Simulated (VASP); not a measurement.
# B in VASP: notebook

B is run at these levels: LDA; tasks: single point.

Everything below comes from runs of VASP 6.6.1. Logs are shortened: lines on timing, memory, paths and dates and some standing lists are left out, and cuts for length are marked.

## Step 1: The cell of the first run

Symmetry: Fmmm, No. 69, orthorhombic system. The conventional cell has a = 2.936 Å, b = 3.307 Å, c = 5.352 Å, α = 90.00°, β = 90.00°, γ = 90.00°. Within 2.3 Å of B (site symmetry mm2) lie 9 B at 1.68 to 2.21 Å.

## Step 2: Single point, LDA

Input file INCAR:

```
SYSTEM = B
PREC = Accurate
ENCUT = 520
EDIFF = 1E-6
ISMEAR = 0
SIGMA = 0.1
LREAL = .FALSE.
LASPH = .TRUE.
NELM = 100
ALGO = Normal
ISIF = 2
LWAVE = .FALSE.
LCHARG = .FALSE.
NBANDS = 14
```

Input file KPOINTS:

```
regular mesh
0
G
  8 8 4
  0 0 0
```

Input file POSCAR:

```
B
1.0
    1.4678697935     -2.6758895560      0.0000000000
    1.4678697935      2.6758895560      0.0000000000
    0.0000000000      0.0000000000      3.3072415106
B
4
Direct
    0.0926585247      0.9073414753      0.7500000000
    0.5926585247      0.4073414753      0.2500000000
    0.9073414753      0.0926585247      0.2500000000
    0.4073414753      0.5926585247      0.7500000000
```

Potentials or basis: VASP PAW LDA potentials, release 64 (B).

Started as:

```bash
$ cat potpaw_LDA.64/B/POTCAR > POTCAR
$ mpirun -np 1 vasp_std > vasp.out
```

OUTCAR:

```text
SYSTEM = B
   PREC = Accurate
   ENCUT = 520
   EDIFF = 1E-6
   ISMEAR = 0
   LREAL = .FALSE.
   LASPH = .TRUE.
   NELM = 100
   ISIF = 2

 ion  position               nearest neighbor table
   1  0.093  0.907  0.750-   4 1.68   4 1.77   4 1.77   3 1.93   3 1.93
   2  0.593  0.407  0.250-   3 1.68   3 1.77   3 1.77   4 1.93   4 1.93
   3  0.907  0.093  0.250-   2 1.68   2 1.77   2 1.77   1 1.93   1 1.93
   4  0.407  0.593  0.750-   1 1.68   1 1.77   1 1.77   2 1.93   2 1.93

  LATTYP: Found a base centered orthorhombic cell.
 ALAT       =     2.9357395870
 B/A-ratio  =     1.8229747406
 C/A-ratio  =     1.1265445768

  Lattice vectors:

 A1 = (   1.4678697935,  -2.6758895560,   0.0000000000)
 A2 = (   1.4678697935,   2.6758895560,   0.0000000000)
 A3 = (   0.0000000000,   0.0000000000,   3.3072415106)

Analysis of symmetry for initial positions (statically):
=====================================================================
 Subroutine PRICEL returns following result:

  LATTYP: Found a face centered orthorhombic cell.
 ALAT       =     2.9357395870
 B/A-ratio  =     1.1265445768
 C/A-ratio  =     1.8229747406

  Lattice vectors:

 A1 = (   0.0000000000,  -2.6758895560,   1.6536207553)
 A2 = (   1.4678697935,  -2.6758895560,   0.0000000000)
 A3 = (   1.4678697935,   0.0000000000,   1.6536207553)

   2 primitive cells build up your supercell.

 Routine SETGRP: Setting up the symmetry group for a
 base centered orthorhombic supercell.

 Subroutine GETGRP returns: Found  8 space group operations
 (whereof  4 operations were pure point group operations)
 out of a pool of  8 trial point group operations.

The static configuration has the point symmetry C_2h.
 The point group associated with its full space group is D_2h.

Analysis of symmetry for dynamics (positions and initial velocities):
=====================================================================
 Subroutine PRICEL returns following result:

  LATTYP: Found a face centered orthorhombic cell.
 ALAT       =     2.9357395870
 B/A-ratio  =     1.1265445768
 C/A-ratio  =     1.8229747406

  Lattice vectors:

 A1 = (   0.0000000000,  -2.6758895560,   1.6536207553)
 A2 = (   1.4678697935,  -2.6758895560,   0.0000000000)
 A3 = (   1.4678697935,   0.0000000000,   1.6536207553)

   2 primitive cells build up your supercell.

 Routine SETGRP: Setting up the symmetry group for a
 base centered orthorhombic supercell.

 Subroutine GETGRP returns: Found  8 space group operations
 (whereof  4 operations were pure point group operations)
 out of a pool of  8 trial point group operations.

The dynamic configuration has the point symmetry C_2h.
 The point group associated with its full space group is D_2h.

 Subroutine INISYM returns: Found  8 space group operations
 (whereof  4 operations are pure point group operations),
 and found     2 'primitive' translations

----------------------------------------------------------------------------------------

                                     Primitive cell

  volume of cell :      12.9904

  direct lattice vectors                    reciprocal lattice vectors
     0.000000000 -2.675889556  1.653620755    -0.340629668 -0.186853751  0.302366790
     1.467869794 -2.675889556  0.000000000     0.340629668 -0.186853751 -0.302366790
     1.467869794  0.000000000  1.653620755     0.340629668  0.186853751  0.302366790

  length of vectors
     3.145607496  3.052052858  2.211131686     0.492309426  0.492309426  0.492309426

  position of ions in fractional coordinates (direct lattice)
     0.842658525  0.342658525  0.657341475
     0.157341475  0.657341475  0.342658525

  ion indices of the primitive-cell ions
   primitive index   ion index
                 1           1
                 2           4

----------------------------------------------------------------------------------------

 KPOINTS: regular mesh

Automatic generation of k-mesh.
 Grid dimensions read from file:
 generate k-points for:    8    8    4

 Generating k-lattice:

  Cartesian coordinates                     Fractional coordinates (reciprocal lattice)
     0.042578708 -0.023356719  0.000000000     0.125000000  0.000000000  0.000000000
     0.042578708  0.023356719  0.000000000     0.000000000  0.125000000  0.000000000
     0.000000000  0.000000000  0.075591698     0.000000000  0.000000000  0.250000000

  Length of vectors
     0.048564212  0.048564212  0.075591698

  Shift w.r.t. Gamma in fractional coordinates (k-lattice)
     0.000000000  0.000000000  0.000000000

 Subroutine IBZKPT returns following result:
 ===========================================

 Found     63 irreducible k-points:

 Following reciprocal coordinates:
            Coordinates               Weight
  0.000000  0.000000  0.000000      1.000000
  0.125000  0.000000  0.000000      4.000000
  0.250000  0.000000  0.000000      4.000000
  0.375000 -0.000000  0.000000      4.000000
  0.500000  0.000000  0.000000      2.000000
  0.125000  0.125000  0.000000      2.000000
[... 16 lines left out ...]
  0.125000  0.000000  0.250000      8.000000
  0.250000  0.000000  0.250000      8.000000
 [... further k-points ...]
   k-points           NKPTS =     63   k-points in BZ     NKDIM =     63   number of bands    NBANDS=     14
   number of dos      NEDOS =    301   number of ions     NIONS =      4
   total plane-waves  NPLWV =  16128
   dimension x,y,z NGX =    24 NGY =   24 NGZ =   28
   dimension x,y,z NGXF=    48 NGYF=   48 NGZF=   56
   ions per type =               4
   NGX,Y,Z   is equivalent  to a cutoff of  13.07, 13.07, 14.07 a.u.
   NGXF,Y,Z  is equivalent  to a cutoff of  26.15, 26.15, 28.15 a.u.
 SYSTEM =  B
   PREC   = accura    normal or accurate (medium, high low for compatibility)
   ISTART =      0    job   : 0-new  1-cont  2-samecut
   ICHARG =      2    charge: 1-file 2-atom 10-const
   ISPIN  =      1    spin polarized calculation?
   LNONCOLLINEAR =      F non collinear calculations
   LSORBIT =      F    spin-orbit coupling
   LASPH  =      T    aspherical Exc in radial PAW
   ENCUT  =  520.0 eV  38.22 Ry    6.18 a.u.   5.67  5.67  6.15*2*pi/ulx,y,z
   NELM   =    100;   NELMIN=  2; NELMDL= -5     # of ELM steps
   EDIFF  = 0.1E-05   stopping-criterion for ELM
   LREAL  =      F    real-space projection
   EDIFFG = 0.1E-04   stopping-criterion for IOM
   NSW    =      0    number of steps for IOM
   IBRION =     -1    ionic relax: 0-MD 1-quasi-New 2-CG
   NFREE  =      0    steps in history (QN), initial steepest desc. (CG)
   ISIF   =      2    stress and relaxation
   ISYM   =      2    0-nonsym 1-usesym 2-fastsym
   POTIM  = 0.5000    time-step for ionic-motion
   TEBEG  =    0.0;   TEEND  =   0.0 temperature during run
   PSTRESS=    0.0 pullay stress
   NELECT =      12.0000    total number of electrons
   NUPDOWN=      -1.0000    fix difference up-down
   EMIN   =  10.00;   EMAX   =-10.00  energy-range for DOS
   EFERMI =   0.00;   METHOD = LEGACY
   ISMEAR =     0;   SIGMA  =   0.10  broadening in eV -4-tet -1-fermi 0-gaus
   EFERMI_NEDOS =   21; number of points for ismear=-14 and -15
   IALGO  =     38    algorithm
   IMIX   =      4    mixing-type and parameters
     AMIX     =   0.40;   BMIX     =  1.00
     AMIX_MAG =   1.60;   BMIX_MAG =  1.00
  volume/ion in A,a.u.               =       6.50        43.83
  Fermi-wavevector in a.u.,A,eV,Ry     =   1.265469  2.391389 21.788516  1.601411
  Thomas-Fermi vector in A             =   2.398720
   LORBIT       =      0    0 simple, 1 ext, 2 COOP (PROOUT), +10 PAW based schemes
   GGA     = CA    functional components
   LHFCALC =     F    Hartree Fock is set to
   AEXX    =    0.0000 exact exchange contribution
   IVDW    =     0    specifies the selected vdW correction
   LEPSILON=     F    determine dielectric tensor
   LRPA    =     F    only Hartree local field effects (RPA)
 non-spin polarized calculation
 Gauss-broadening in eV      SIGMA  =   0.10
  energy-cutoff  :      520.00
  volume of cell :       25.98
 maximum number of plane-waves:       712
   NGX = 11   NGY = 11   NGZ = 13

 number of electron      12.0000000 magnetization

 Free energy of the ion-electron system (eV)
  ---------------------------------------------------
  ext. energy  EPLUGINS =         0.00000000
  ---------------------------------------------------
  free energy    TOTEN  =       -27.58758279 eV

  energy without entropy =      -27.58465567  energy(sigma->0) =      -27.58611923

 E-fermi :   8.3705     XC(G=0): -12.4232

 val. band max:        8.1708888980   @ k =   0.3750   0.2500   0.0000
 cond. band min:       8.3826094596   @ k =  -0.2500   0.1250   0.2500
 fundamental gap:      0.2117205616
 Fermi energy:         8.3704521777

 k-point     1 :       0.0000    0.0000    0.0000
  band No.  band energies     occupation
      1      -8.6572      2.00000
      2       0.2515      2.00000
      3       4.7708      2.00000
      4       4.7735      2.00000
      5       4.9280      2.00000
      6       8.5293      0.02468
      7      11.1541      0.00000
      8      11.5238      0.00000
      9      11.5491      0.00000
     10      12.9895      0.00000
     11      15.1414      0.00000
     12      17.7752      0.00000
     13      19.4507      0.00000
     14      19.5452      0.00000

 k-point     2 :       0.1250    0.0000    0.0000
  band No.  band energies     occupation
      1      -8.3833      2.00000
      2       0.5727      2.00000
      3       3.3800      2.00000
      4       4.5849      2.00000
      5       4.9361      2.00000
      6       6.9720      2.00000
      7      11.2403      0.00000
      8      12.7484      0.00000
      9      13.3057      0.00000
     10      13.7205      0.00000
     11      13.7638      0.00000
     12      17.3845      0.00000
     13      18.8316      0.00000
     14      19.3559      0.00000
[... 343 lines left out ...]
      1      -7.7088      2.00000
      2      -2.4430      2.00000
      3       4.0656      2.00000
      4       5.0289      2.00000
      5       6.6140      2.00000
      6       8.9404      0.00000
      7       9.4356      0.00000
      8      12.6889      0.00000
      9      12.9609      0.00000
     10      13.1470      0.00000
     11      15.6533      0.00000
     12      16.2585      0.00000
     13      17.7519      0.00000
     14      19.2320      0.00000

 k-point    24 :       0.2500    0.0000    0.2500
  band No.  band energies     occupation
      1      -6.8895      2.00000
      2      -1.6085      2.00000
      3       1.3847      2.00000
      4       4.3197      2.00000
      5       5.2490      2.00000
      6       6.4884      2.00000
      7       9.8562      0.00000
      8      13.4282      0.00000
      9      14.4868      0.00000
     10      14.8539      0.00000
     11      15.5672      0.00000
     12      16.3085      0.00000
     13      19.1004      0.00000
     14      19.9694      0.00000

 [... further k-points ...]
[... 5 lines left out ...]
  --------------------------------------------------------------------------------------
  -------------------------------------------------------------------------------------
  Total        0.0513326      0.0653107      0.0413069      0.0000000      0.0000000      0.0000000
  in kB        3.1655710      4.0275735      2.5473110      0.0000000      0.0000000      0.0000000
  external PRESSURE =       3.2468185 kB  Pullay stress =       0.0000000 kB

 VOLUME and BASIS-vectors are now :
 -----------------------------------------------------------------------------
  energy-cutoff  :      520.00
  volume of cell :       25.98
      direct lattice vectors                 reciprocal lattice vectors
     1.467869794 -2.675889556  0.000000000     0.340629668 -0.186853751  0.000000000
     1.467869794  2.675889556  0.000000000     0.340629668  0.186853751  0.000000000
     0.000000000  0.000000000  3.307241511     0.000000000  0.000000000  0.302366790

 POSITION                                       TOTAL-FORCE (eV/Angst)
 -----------------------------------------------------------------------------------
      1.46787      2.18000      2.48043         0.000000     -0.008362     -0.000000
      1.46787     -0.49589      0.82681         0.000000     -0.008362      0.000000
      1.46787     -2.18000      0.82681         0.000000      0.008362     -0.000000
      1.46787      0.49589      2.48043         0.000000      0.008362     -0.000000
 -----------------------------------------------------------------------------------
    total drift:                                0.000000     -0.000000      0.000000

  FREE ENERGIE OF THE ION-ELECTRON SYSTEM (eV)
  ---------------------------------------------------
  free  energy   TOTEN  =       -27.5875827857 eV

  energy  without entropy=      -27.5846556720  energy(sigma->0) =      -27.58611923
```

Run time: 8.8 s. Hardware: 1 thread of Intel Xeon 6975P-C (Granite Rapids), shared host; peak memory 0.13 GiB.

What came out:

```
Free energy            : -27.5876 eV
Pressure               : 0.3 GPa
Largest force          : 0.008 eV/Å
Band gap on the k mesh : zero (bands 6 and 7 overlap by 2.68 eV)
```

Forces in eV/Å, atoms in the order of the input:
```
B    0.000 -0.008  0.000
B    0.000 -0.008  0.000
B    0.000  0.008  0.000
B    0.000  0.008  0.000
```

Stress tensor (GPa, compression positive):
```
0.32 0.00 0.00
0.00 0.40 0.00
0.00 0.00 0.25
```

Levels at points of the mesh, in eV from the Fermi level:
```tsv
k point	band 3	band 4	band 5	band 6	band 7	band 8	band 9	band 10
(0.00, 0.00, 0.00)	-3.60	-3.60	-3.44	0.16	2.78	3.15	3.18	4.62
(0.50, 0.00, 0.00)	-4.86	-4.86	-3.10	-3.10	-0.82	-0.82	7.81	7.81
(0.50, 0.50, 0.00)	-6.10	-5.42	-2.01	-1.08	0.34	1.34	2.48	4.39
(0.00, 0.00, 0.50)	-1.79	-1.79	-0.66	-0.66	2.68	2.68	5.72	5.72
(0.50, 0.00, 0.50)	-9.64	-9.64	-4.32	-4.32	3.70	3.70	8.00	8.00
(0.50, 0.50, 0.50)	-8.80	-8.80	-3.10	-3.10	1.92	1.92	9.27	9.27
```

Caveat: the k points lie up to 0.47 Å⁻¹ apart, too coarse for converged energies and pressures of a metal.

## Step 3: Single point, LDA

This run uses another cell than the first one, of 10.47 Å³/atom.

Input file INCAR:

```
SYSTEM = B
PREC = Accurate ; ENCUT = 520
EDIFF = 1E-7 ; ISMEAR = 0
SIGMA = 0.1 ; LREAL = .False.
LASPH = .True. ; NELM = 80
ALGO = Normal ; ISIF = 2
LWAVE = .False. ; LCHARG = .False.
NBANDS = 14
```

Input file KPOINTS:

```
regular mesh
0
Gamma
  8 8 4
  0 0 0
```

Input file POSCAR:

```
B
1.0
    1.2996625387     -2.2498361641      0.0000000000
    1.2996625387      2.2498361641      0.0000000000
    0.0000000000      0.0000000000      7.1588367750
B
4
Direct
    0.0833017589      0.9166982411      0.7500092796
    0.5833017589      0.4166982411      0.2499907204
    0.9166982411      0.0833017589      0.2499907204
    0.4166982411      0.5833017589      0.7500092796
```

Potentials or basis: VASP PAW LDA potentials, release 64 (B).

Started as:

```bash
$ cat potpaw_LDA.64/B/POTCAR > POTCAR
$ mpirun -np 1 vasp_std > vasp.out
```

OUTCAR:

```text
SYSTEM = B
   PREC = Accurate
   ENCUT = 520
   EDIFF = 1E-7
   ISMEAR = 0
   LREAL = .False.
   LASPH = .True.
   NELM = 80
   ISIF = 2

 ion  position               nearest neighbor table
   1  0.083  0.917  0.750-   4 1.50   4 1.50   4 1.50
   2  0.583  0.417  0.250-   3 1.50   3 1.50   3 1.50
   3  0.917  0.083  0.250-   2 1.50   2 1.50   2 1.50
   4  0.417  0.583  0.750-   1 1.50   1 1.50   1 1.50

  LATTYP: Found a base centered orthorhombic cell.
 ALAT       =     2.5993250774
 B/A-ratio  =     1.7310925699
 C/A-ratio  =     2.7541136879

  Lattice vectors:

 A1 = (   1.2996625387,  -2.2498361641,   0.0000000000)
 A2 = (   1.2996625387,   2.2498361641,   0.0000000000)
 A3 = (   0.0000000000,   0.0000000000,   7.1588367750)

Analysis of symmetry for initial positions (statically):
=====================================================================
 Subroutine PRICEL returns:
 Original cell was already a primitive cell.

 Routine SETGRP: Setting up the symmetry group for a
 base centered orthorhombic supercell.

 Subroutine GETGRP returns: Found  8 space group operations
[... 179 lines left out ...]
  band No.  band energies     occupation
      1     -10.3535      2.00000
      2      -9.8189      2.00000
      3      -3.4073      2.00000
      4      -0.9665      2.00000
      5       4.2247      0.00000
      6       4.2537      0.00000
      7       4.2707      0.00000
      8       4.2775      0.00000
      9       7.0860      0.00000
     10      13.4566      0.00000
     11      13.5596      0.00000
     12      13.6131      0.00000
     13      13.6635      0.00000
     14      13.7148      0.00000
[... 377 lines left out ...]
      1      -8.9909      2.00000
      2      -8.6542      2.00000
      3      -1.4069      2.00000
      4       0.2042      2.00000
      5       0.3462      2.00000
      6       0.4586      2.00000
      7       2.1470      0.00000
      8       2.1472      0.00000
      9       9.3688      0.00000
     10      12.1339      0.00000
     11      12.6657      0.00000
     12      13.5421      0.00000
     13      14.0467      0.00000
     14      14.1826      0.00000

 [... further k-points ...]
[... 5 lines left out ...]
  --------------------------------------------------------------------------------------
  -------------------------------------------------------------------------------------
  Total       19.4715500     19.4937486     -0.4646142      0.0000000      0.0000000      0.0000000
  in kB      745.1730769    746.0226138    -17.7807122      0.0000000      0.0000000      0.0000000
  external PRESSURE =     491.1383262 kB  Pullay stress =       0.0000000 kB

 VOLUME and BASIS-vectors are now :
 -----------------------------------------------------------------------------
  energy-cutoff  :      520.00
  volume of cell :       41.87
      direct lattice vectors                 reciprocal lattice vectors
     1.299662539 -2.249836164  0.000000000     0.384715251 -0.222238405  0.000000000
     1.299662539  2.249836164  0.000000000     0.384715251  0.222238405  0.000000000
     0.000000000  0.000000000  7.158836775     0.000000000  0.000000000  0.139687498

 POSITION                                       TOTAL-FORCE (eV/Angst)
 -----------------------------------------------------------------------------------
      1.29966      1.87501      5.36919         0.000000      0.012572      0.000008
      1.29966     -0.37483      1.78964         0.000000      0.012572     -0.000008
      1.29966     -1.87501      1.78964         0.000000     -0.012572     -0.000008
      1.29966      0.37483      5.36919         0.000000     -0.012572      0.000008
 -----------------------------------------------------------------------------------
    total drift:                               -0.000000      0.000000      0.000000

  FREE ENERGIE OF THE ION-ELECTRON SYSTEM (eV)
  ---------------------------------------------------
  free  energy   TOTEN  =       -22.1702445502 eV

  energy  without entropy=      -22.1630810623  energy(sigma->0) =      -22.16666281
```

Run time: 18 s. Hardware: 1 thread of Intel Xeon 6975P-C (Granite Rapids), shared host; peak memory 0.14 GiB.

Results:

| Property | Result |
| --- | --- |
| Free energy | -22.1702 eV |
| Pressure | 49.1 GPa |
| Largest force | 0.013 eV/Å |
| Band gap on the k mesh | zero (bands 6 and 7 overlap by 3.62 eV) |

Forces in eV/Å, atoms in the order of the input:
```
B    0.000  0.013  0.000
B    0.000  0.013  0.000
B    0.000 -0.013  0.000
B    0.000 -0.013  0.000
```

Levels at points of the mesh, in eV from the Fermi level:
| k point | band 3 | band 4 | band 5 | band 6 | band 7 | band 8 | band 9 | band 10 |
| --- | --- | --- | --- | --- | --- | --- | --- | --- |
| (0.00, 0.00, 0.00) | -4.81 | -2.37 | 2.82 | 2.85 | 2.87 | 2.87 | 5.68 | 12.05 |
| (0.50, 0.00, 0.00) | -6.17 | -6.17 | -0.61 | -0.61 | 1.38 | 1.38 | 5.33 | 5.33 |
| (0.50, 0.50, 0.00) | -6.42 | -6.01 | -0.66 | -0.59 | 0.73 | 2.63 | 3.86 | 6.20 |
| (0.00, 0.00, 0.50) | -3.73 | -3.72 | 2.85 | 2.85 | 2.86 | 2.86 | 8.39 | 8.39 |
| (0.50, 0.00, 0.50) | -6.22 | -6.22 | -0.61 | -0.61 | 1.59 | 1.59 | 4.83 | 4.83 |
| (0.50, 0.50, 0.50) | -6.22 | -6.22 | -0.63 | -0.63 | 1.60 | 1.60 | 4.84 | 4.84 |

Caveat: the stress differs along the axes, from -2 to 75 GPa.

The gap in the log of VASP goes by the Fermi energy; the results here count the filled bands.